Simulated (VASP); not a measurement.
Crystal: MgTi.

```
Mg Ti
1.0
     2.89434    0.00000    0.00000
    -1.44717    2.50657    0.00000
     0.00000    0.00000    5.25892
Mg Ti
1 1
Cartesian
  0.0000 0.0000 0.0000
  1.4472 0.8355 2.6295
```

Base run:

| Quantity | Value |
| --- | --- |
| Program | VASP 6.6.1 |
| Functional | LDA |
| Potentials or basis | VASP PAW LDA potentials, release 64 (Mg, Ti_sv) |
| Cutoff | 520 eV |
| k mesh | 13 × 13 × 6 |
| Occupations | fermi-dirac, width 0.03 eV |
| Spin | collinear spin |
| Starting moments | [0.0, 0.8] μB |
| Fixed moment | 0.8 μB |

Its results: pressure -4.4 GPa; site moments Mg +0.02; Ti +0.48 μB.

Task: The run is repeated on the same cell with these changes: fixed moment from 0.8 μB to 1.2 μB; moments at the start from [0.0, 0.8] to [0.0, 1.2]. What comes out?

Result: Pressure -3.6 GPa; site moments Mg +0.03; Ti +0.74 μB.

Caveats: the total moment is fixed, so each spin has its own Fermi level and the state may be an excited one; the cell stands under tension (at least some runs); the stress differs along the axes, from -7 to -2 GPa (at least some runs).

Cost: of two timed runs behind this (LDA single point; inputs of 2 atoms), the shorter took 89 s of wall time and the longer 98 s, on one MPI rank of Intel Xeon 8259CL. Launch command: `mpirun -np 1 vasp_std > vasp.out`. The hosts were shared with other jobs, which can slow a run.
